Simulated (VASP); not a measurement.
# GaSb in VASP: a series of runs

Runs on GaSb. Level: PBE+D3(BJ). Tasks: single point.

Everything below comes from runs of VASP 6.6.1. Logs are shortened: lines on timing, memory, paths and dates and some standing lists are left out, and cuts for length are marked.

### Step 1. The cell of the first run

The cell holds a slab with vacuum, 4 atoms: a = 4.349 Å, b = 4.349 Å, c = 18.910 Å, α = 90.00°, β = 90.00°, γ = 120.00°.

### Step 2. Single point, PBE+D3(BJ) (layers slid over each other)

File INCAR:

```
SYSTEM = GaSb
PREC = Accurate
ENCUT = 400
EDIFF = 1E-6
ISMEAR = 0
SIGMA = 0.05
LREAL = .FALSE.
LASPH = .TRUE.
NELM = 120
ALGO = Normal
ISIF = 2
LWAVE = .FALSE.
LCHARG = .TRUE.
LDIPOL = .TRUE.
IDIPOL = 3
DIPOL = 0.5 0.5 0.390
GGA = PE
IVDW = 12
LELF = .TRUE.
LVHAR = .TRUE.
LVACPOTAV = .TRUE.
NBANDS = 26
GGA_COMPAT = .FALSE.
NELMDL = -8
```

File KPOINTS:

```
Automatic mesh
0
G
  6 6 1
  0 0 0
```

File POSCAR:

```
GaSb
1.0
    4.3491655765      0.0000000000      0.0000000000
   -2.1745827882      3.7664878745      0.0000000000
    0.0000000000      0.0000000000     18.9102903910
Ga Sb
2 2
Direct
    0.3333333333      0.6666666667      0.2752546411
    0.6666666667      1.2222222222      0.5425770932
    0.6666666667      0.3333333333      0.2379656741
    1.0000000000      0.8888888889      0.5052881261
```

Potentials or basis: VASP PAW PBE potentials, release 64 (Ga_d, Sb).

The run is started by

```
$ cat potpaw_PBE.64/Ga_d/POTCAR potpaw_PBE.64/Sb/POTCAR > POTCAR
$ mpirun -np 1 vasp_std > vasp.out
```

OUTCAR:

```text
SYSTEM = GaSb
   PREC = Accurate
   ENCUT = 400
   EDIFF = 1E-6
   ISMEAR = 0
   LREAL = .FALSE.
   LASPH = .TRUE.
   NELM = 120
   ISIF = 2
   GGA = PE
   IVDW = 12
   NELMDL = -8
 IVDW          = 12

 ion  position               nearest neighbor table
   1  0.333  0.667  0.275-   3 2.61   3 2.61   3 2.61
   2  0.667  0.222  0.543-   4 2.61   4 2.61   4 2.61
   3  0.667  0.333  0.238-   1 2.61   1 2.61   1 2.61
   4  0.000  0.889  0.505-   2 2.61   2 2.61   2 2.61

  LATTYP: Found a hexagonal cell.
 ALAT       =     4.3491655765
 C/A-ratio  =     4.3480272384

  Lattice vectors:

 A1 = (   4.3491655765,   0.0000000000,   0.0000000000)
 A2 = (  -2.1745827882,   3.7664878745,   0.0000000000)
 A3 = (   0.0000000000,   0.0000000000,  18.9102903910)

Analysis of symmetry for initial positions (statically):
=====================================================================
 Subroutine PRICEL returns:
 Original cell was already a primitive cell.

 Routine SETGRP: Setting up the symmetry group for a
 hexagonal supercell.

 Subroutine GETGRP returns: Found  1 space group operations
 (whereof  1 operations were pure point group operations)
 out of a pool of 24 trial point group operations.

The static configuration has the point symmetry C_1 .

Analysis of symmetry for dynamics (positions and initial velocities):
=====================================================================
 Subroutine PRICEL returns:
 Original cell was already a primitive cell.

 Routine SETGRP: Setting up the symmetry group for a
 hexagonal supercell.

 Subroutine GETGRP returns: Found  1 space group operations
 (whereof  1 operations were pure point group operations)
 out of a pool of 24 trial point group operations.

The dynamic configuration has the point symmetry C_1 .

 Subroutine INISYM returns: Found  1 space group operations
 (whereof  1 operations are pure point group operations),
 and found     1 'primitive' translations

----------------------------------------------------------------------------------------

                                     Primitive cell

  volume of cell :     309.7710

  direct lattice vectors                    reciprocal lattice vectors
     4.349165576  0.000000000  0.000000000     0.229929163  0.132749664  0.000000000
    -2.174582788  3.766487875  0.000000000     0.000000000  0.265499328  0.000000000
     0.000000000  0.000000000 18.910290391     0.000000000  0.000000000  0.052881261

  length of vectors
     4.349165576  4.349165576 18.910290391     0.265499328  0.265499328  0.052881261

  position of ions in fractional coordinates (direct lattice)
     0.333333333  0.666666667  0.275254641
     0.666666667  0.222222222  0.542577093
     0.666666667  0.333333333  0.237965674
     0.000000000  0.888888889  0.505288126

  ion indices of the primitive-cell ions
   primitive index   ion index
                 1           1
                 2           2
                 3           3
                 4           4

----------------------------------------------------------------------------------------

 KPOINTS: Automatic mesh

Automatic generation of k-mesh.
 Grid dimensions read from file:
 generate k-points for:    6    6    1

 Generating k-lattice:

  Cartesian coordinates                     Fractional coordinates (reciprocal lattice)
     0.038321527  0.022124944  0.000000000     0.166666667  0.000000000  0.000000000
     0.000000000  0.044249888  0.000000000     0.000000000  0.166666667  0.000000000
     0.000000000  0.000000000  0.052881261     0.000000000  0.000000000  1.000000000

  Length of vectors
     0.044249888  0.044249888  0.052881261

  Shift w.r.t. Gamma in fractional coordinates (k-lattice)
     0.000000000  0.000000000  0.000000000

 Subroutine IBZKPT returns following result:
 ===========================================

 Found     20 irreducible k-points:

 Following reciprocal coordinates:
            Coordinates               Weight
  0.000000  0.000000  0.000000      1.000000
  0.166667 -0.000000  0.000000      2.000000
  0.000000  0.166667  0.000000      2.000000
 -0.166667  0.166667  0.000000      2.000000
  0.333333  0.000000  0.000000      2.000000
  0.000000  0.333333  0.000000      2.000000
[... 12 lines left out ...]
  0.500000 -0.166667  0.000000      2.000000
  0.333333  0.333333  0.000000      2.000000
   k-points           NKPTS =     20   k-points in BZ     NKDIM =     20   number of bands    NBANDS=     26
   number of dos      NEDOS =    301   number of ions     NIONS =      4
   total plane-waves  NPLWV =  98784
   dimension x,y,z NGX =    28 NGY =   28 NGZ =  126
   dimension x,y,z NGXF=    56 NGYF=   56 NGZF=  252
   ions per type =               2   2
   NGX,Y,Z   is equivalent  to a cutoff of  10.70, 10.70, 11.08 a.u.
   NGXF,Y,Z  is equivalent  to a cutoff of  21.41, 21.41, 22.15 a.u.
 SYSTEM =  GaSb
   PREC   = accura    normal or accurate (medium, high low for compatibility)
   ISTART =      0    job   : 0-new  1-cont  2-samecut
   ICHARG =      2    charge: 1-file 2-atom 10-const
   ISPIN  =      1    spin polarized calculation?
   LNONCOLLINEAR =      F non collinear calculations
   LSORBIT =      F    spin-orbit coupling
   LASPH  =      T    aspherical Exc in radial PAW
   ENCUT  =  400.0 eV  29.40 Ry    5.42 a.u.   7.09  7.09 30.84*2*pi/ulx,y,z
   NELM   =    120;   NELMIN=  2; NELMDL= -8     # of ELM steps
   EDIFF  = 0.1E-05   stopping-criterion for ELM
   LREAL  =      F    real-space projection
   EDIFFG = 0.1E-04   stopping-criterion for IOM
   NSW    =      0    number of steps for IOM
   IBRION =     -1    ionic relax: 0-MD 1-quasi-New 2-CG
   NFREE  =      0    steps in history (QN), initial steepest desc. (CG)
   ISIF   =      2    stress and relaxation
   ISYM   =      2    0-nonsym 1-usesym 2-fastsym
   POTIM  = 0.5000    time-step for ionic-motion
   TEBEG  =    0.0;   TEEND  =   0.0 temperature during run
   PSTRESS=    0.0 pullay stress
   NELECT =      36.0000    total number of electrons
   NUPDOWN=      -1.0000    fix difference up-down
   EMIN   =  10.00;   EMAX   =-10.00  energy-range for DOS
   EFERMI =   0.00;   METHOD = LEGACY
   ISMEAR =     0;   SIGMA  =   0.05  broadening in eV -4-tet -1-fermi 0-gaus
   EFERMI_NEDOS =   21; number of points for ismear=-14 and -15
   IALGO  =     38    algorithm
   IMIX   =      4    mixing-type and parameters
     AMIX     =   0.40;   BMIX     =  1.00
     AMIX_MAG =   1.60;   BMIX_MAG =  1.00
  volume/ion in A,a.u.               =      77.44       522.61
  Fermi-wavevector in a.u.,A,eV,Ry     =   0.798906  1.509713  8.683919  0.638250
  Thomas-Fermi vector in A             =   1.905907
   LORBIT       =      0    0 simple, 1 ext, 2 COOP (PROOUT), +10 PAW based schemes
   GGA     = PE    functional components
   LHFCALC =     F    Hartree Fock is set to
   AEXX    =    0.0000 exact exchange contribution
   IVDW    =    12    specifies the selected vdW correction
   LEPSILON=     F    determine dielectric tensor
   LRPA    =     F    only Hartree local field effects (RPA)
 non-spin polarized calculation
 Gauss-broadening in eV      SIGMA  =   0.05
  energy-cutoff  :      400.00
  volume of cell :      309.77
 maximum number of plane-waves:      5661
   NGX = 15   NGY = 15   NGZ = 61

 number of electron      35.9999996 magnetization

 dipolmoment           0.000000      0.000000     -0.086247 electrons x Angstroem

 Free energy of the ion-electron system (eV)
  ---------------------------------------------------
  ext. energy  EPLUGINS =         0.00000000
  ---------------------------------------------------
  free energy    TOTEN  =       -13.17894953 eV

  energy without entropy =      -13.17894953  energy(sigma->0) =      -13.17894953

 E-fermi :  -1.0378     XC(G=0):  -4.3089

 val. band max:       -1.2843145649   @ k =   0.0000   0.0000   0.0000
 cond. band min:      -0.8172594617   @ k =   0.0000   0.0000   0.0000
 fundamental gap:      0.4670551031
 Fermi energy:        -1.0377820125

 k-point     1 :       0.0000    0.0000    0.0000
  band No.  band energies     occupation
      1     -16.3195      2.00000
      2     -16.2645      2.00000
      3     -16.2644      2.00000
      4     -16.1998      2.00000
      5     -16.1997      2.00000
      6     -15.8673      2.00000
[... 18 lines left out ...]
     25       2.9323      0.00000
     26       2.9338      0.00000

 k-point     2 :       0.1667   -0.0000    0.0000
  band No.  band energies     occupation
      1     -16.3151      2.00000
      2     -16.2684      2.00000
      3     -16.2646      2.00000
      4     -16.2022      2.00000
      5     -16.1955      2.00000
      6     -15.8628      2.00000
[... 18 lines left out ...]
     25       3.3526      0.00000
     26       3.3794      0.00000

 k-point     3 :       0.0000    0.1667    0.0000
  band No.  band energies     occupation
      1     -16.3151      2.00000
      2     -16.2683      2.00000
      3     -16.2646      2.00000
      4     -16.2022      2.00000
      5     -16.1954      2.00000
      6     -15.8628      2.00000
[... 18 lines left out ...]
     25       3.3492      0.00000
     26       3.3821      0.00000

 k-point     4 :      -0.1667    0.1667    0.0000
  band No.  band energies     occupation
      1     -16.3151      2.00000
      2     -16.2684      2.00000
      3     -16.2645      2.00000
      4     -16.2022      2.00000
      5     -16.1954      2.00000
      6     -15.8628      2.00000
[... 18 lines left out ...]
     25       3.3523      0.00000
     26       3.3755      0.00000
[... 380 lines left out ...]
      1     -16.2992      2.00000
      2     -16.2814      2.00000
      3     -16.2663      2.00000
      4     -16.2090      2.00000
      5     -16.1836      2.00000
      6     -15.8470      2.00000
[... 18 lines left out ...]
     25       4.2520      0.00000
     26       4.8270      0.00000

 k-point    19 :       0.5000   -0.1667    0.0000
  band No.  band energies     occupation
      1     -16.2992      2.00000
      2     -16.2814      2.00000
      3     -16.2663      2.00000
      4     -16.2089      2.00000
      5     -16.1836      2.00000
      6     -15.8469      2.00000
[... 18 lines left out ...]
     25       4.2021      0.00000
     26       4.8380      0.00000

 k-point    20 :       0.3333    0.3333    0.0000
  band No.  band energies     occupation
      1     -16.2924      2.00000
      2     -16.2866      2.00000
      3     -16.2675      2.00000
      4     -16.2094      2.00000
      5     -16.1828      2.00000
      6     -15.8401      2.00000
[... 18 lines left out ...]
     25       4.7088      0.00000
     26       4.8458      0.00000

------------------------ aborting loop because EDIFF is reached ----------------------------------------

 Edisp (eV)   -0.70603

 E8    (eV) :    -0.3378

  FORCE on cell =-STRESS in cart. coord.  units (eV):
  Direction    XX          YY          ZZ          XY          YZ          ZX
  --------------------------------------------------------------------------------------
  -------------------------------------------------------------------------------------
  Total      -0.18088    -0.14971    -0.65690     0.00983     0.00489     0.01559
  in kB      -0.93551    -0.77431    -3.39758     0.05086     0.02529     0.08066
  external pressure =       -1.70 kB  Pullay stress =        0.00 kB

 VOLUME and BASIS-vectors are now :
 -----------------------------------------------------------------------------
  energy-cutoff  :      400.00
  volume of cell :      309.77
      direct lattice vectors                 reciprocal lattice vectors
     4.349165576  0.000000000  0.000000000     0.229929163  0.132749664  0.000000000
    -2.174582788  3.766487875  0.000000000     0.000000000  0.265499328  0.000000000
     0.000000000  0.000000000 18.910290391     0.000000000  0.000000000  0.052881261

 POSITION                                       TOTAL-FORCE (eV/Angst)
 -----------------------------------------------------------------------------------
     -0.00000      2.51099      5.20515        -0.003769      0.005804      0.095979
      2.41620      0.83700     10.26029        -0.002568     -0.001238     -0.003597
      2.17458      1.25550      4.50000         0.000042     -0.005369      0.021998
     -1.93296      3.34799      9.55515         0.006295      0.000804     -0.114379
 -----------------------------------------------------------------------------------
    total drift:                               -0.000444     -0.001246     -0.002113

  FREE ENERGIE OF THE ION-ELECTRON SYSTEM (eV)
  ---------------------------------------------------
  free  energy   TOTEN  =       -13.8849814857 eV

  energy  without entropy=      -13.8849814857  energy(sigma->0) =      -13.88498149

 vacuum level on the upper side and lower side of the slab         2.901         3.854
```

Wall time 2.4 min (1 thread of Intel Xeon Platinum 8488C (Sapphire Rapids), shared host); peak memory 0.34 GiB.

What came out:

| Item | Value |
| --- | --- |
| Free energy | -13.8850 eV |
| Largest force | 0.115 eV/Å |
| Band gap on the k mesh | 0.47 eV |
| Dispersion energy per atom | -0.177 eV |

Forces in eV/Å, atoms in the order of the input:
```
Ga  -0.004  0.006  0.096
Ga  -0.003 -0.001 -0.004
Sb   0.000 -0.005  0.022
Sb   0.006  0.001 -0.114
```

Levels at points of the mesh, in eV from the valence-band top:
```csv
k point,band 15,band 16,band 17,band 18,band 19,band 20,band 21,band 22
"(0.00, 0.00, 0.00)",-0.45,-0.45,0.00,0.00,0.47,0.93,2.37,3.54
"(0.50, 0.00, 0.00)",-1.79,-1.34,-1.07,-0.58,0.73,1.35,1.86,2.36
"(0.00, 0.50, 0.00)",-1.79,-1.34,-1.06,-0.61,0.77,1.33,1.86,2.36
"(0.50, 0.50, 0.00)",-1.79,-1.34,-1.10,-0.54,0.72,1.34,1.85,2.34
```

Caveat: the cell differs from its parent crystal (layers slid over each other); semilocal functionals underestimate gaps, and a narrow one can read as zero; spin-orbit coupling is left out, which moves the levels of the heavy elements.

### Step 3. Single point, PBE+D3(BJ) (layers slid over each other)

File INCAR:

```
SYSTEM = GaSb
ALGO     = Normal         ! electronic algorithm
DIPOL    = 0.5 0.5 0.390
EDIFF    = 1E-6           ! SCF threshold, eV
ENCUT    = 400            ! plane-wave cutoff, eV
GGA      = PE             ! functional
GGA_COMPAT= .False.      
IDIPOL   = 3            
ISIF     = 2              ! what is computed and relaxed
ISMEAR   = 0              ! smearing method
IVDW     = 12             ! dispersion correction
LASPH    = .True.         ! aspherical terms in the spheres
LCHARG   = .False.        ! write CHGCAR
LDIPOL   = .True.       
LREAL    = .False.        ! projectors in reciprocal space
LWAVE    = .False.        ! write WAVECAR
NBANDS   = 26             ! bands
NELM     = 120            ! most SCF steps
NELMDL   = -8           
PREC     = Accurate       ! precision mode
SIGMA    = 0.05           ! smearing width, eV
```

File KPOINTS:

```
k-points
0
Gamma
  6 6 1
  0 0 0
```

File POSCAR:

```
GaSb
1.0
    4.3491655765      0.0000000000      0.0000000000
   -2.1745827882      3.7664878745      0.0000000000
    0.0000000000      0.0000000000     18.9102903910
Ga Sb
2 2
Direct
    0.3333333333      0.6666666667      0.2752546411
    0.2222222222      1.8888888889      0.5425770932
    0.6666666667      0.3333333333      0.2379656741
    0.5555555556      1.5555555556      0.5052881261
```

Potentials or basis: VASP PAW PBE potentials, release 64 (Ga_d, Sb).

The run is started by

```
$ cat potpaw_PBE.64/Ga_d/POTCAR potpaw_PBE.64/Sb/POTCAR > POTCAR
$ mpirun -np 1 vasp_std > vasp.out
```

It took 2.5 min on 1 thread of Intel Xeon Platinum 8488C (Sapphire Rapids), shared host; peak memory 0.34 GiB.

The run converged. Its results:

```yaml
Free_energy: -13.8894 eV
Largest_force: 0.138 eV/Å
Band_gap_on_the_k_mesh: 0.37 eV
Dispersion_energy_per_atom: -0.176 eV
```

Forces in eV/Å, atoms in the order of the input:
```
Ga   0.005  0.002  0.113
Ga   0.016 -0.008  0.004
Sb   0.021 -0.015  0.013
Sb  -0.041  0.021 -0.130
```

Levels at points of the mesh, in eV from the valence-band top:
| k point | band 15 | band 16 | band 17 | band 18 | band 19 | band 20 | band 21 | band 22 |
| --- | --- | --- | --- | --- | --- | --- | --- | --- |
| (0.00, 0.00, 0.00) | -0.55 | -0.55 | 0.00 | 0.00 | 0.37 | 0.92 | 2.29 | 3.53 |
| (0.50, 0.00, 0.00) | -1.89 | -1.34 | -1.22 | -0.52 | 0.73 | 1.27 | 1.75 | 2.31 |
| (0.00, 0.50, 0.00) | -1.89 | -1.34 | -1.21 | -0.55 | 0.75 | 1.26 | 1.76 | 2.31 |
| (0.50, 0.50, 0.00) | -1.89 | -1.34 | -1.17 | -0.59 | 0.63 | 1.38 | 1.75 | 2.35 |

Caveat: the cell differs from its parent crystal (layers slid over each other); semilocal functionals underestimate gaps, and a narrow one can read as zero; spin-orbit coupling is left out, which moves the levels of the heavy elements.

(Part 1 of 2 ends here.)
